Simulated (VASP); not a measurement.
Here is a VASP 6.6.1 calculation.

INCAR

```
SYSTEM = Se
ALGO = Normal
EDIFF = 1E-6
ENCUT = 520
ISIF = 2
ISMEAR = -1
LASPH = .TRUE.
LCHARG = .FALSE.
LREAL = .FALSE.
LWAVE = .FALSE.
NBANDS = 16
NELM = 60
PREC = Accurate
SIGMA = 0.1
```

KPOINTS

```
k-points
0
G
  9 9 11
  0 0 0
```

POSCAR

```
Se
1.0
    4.4597332983      0.0000000000      0.0000000000
   -2.2298666491      3.8622423304      0.0000000000
    0.0000000000      0.0000000000      2.9756381802
Se
3
Direct
    1.0000000000      0.0000000000      0.0000000000
    0.3333333333      0.6666666667      0.5000000000
    0.6666666667      0.3333333333      0.5000000000
```

Potentials or basis: VASP PAW LDA potentials, release 64 (Se).

The run is started by

```console
$ cat potpaw_LDA.64/Se/POTCAR > POTCAR
$ mpirun -np 1 vasp_std > vasp.out
```

(1) What does it give for the pressure?

(2) What does it give for the band gap on the k mesh?

## Answers

(1) 15.0 GPa.

(2) zero (bands 9 and 10 overlap by 5.48 eV).

Caveat: the cell stands under pressure.

Cost: the LDA single point behind this (3 atoms in its input) took 29 s (wall time) on one MPI rank of AMD EPYC 9R45 (Zen 5). The host was shared with other jobs, which can slow a run.
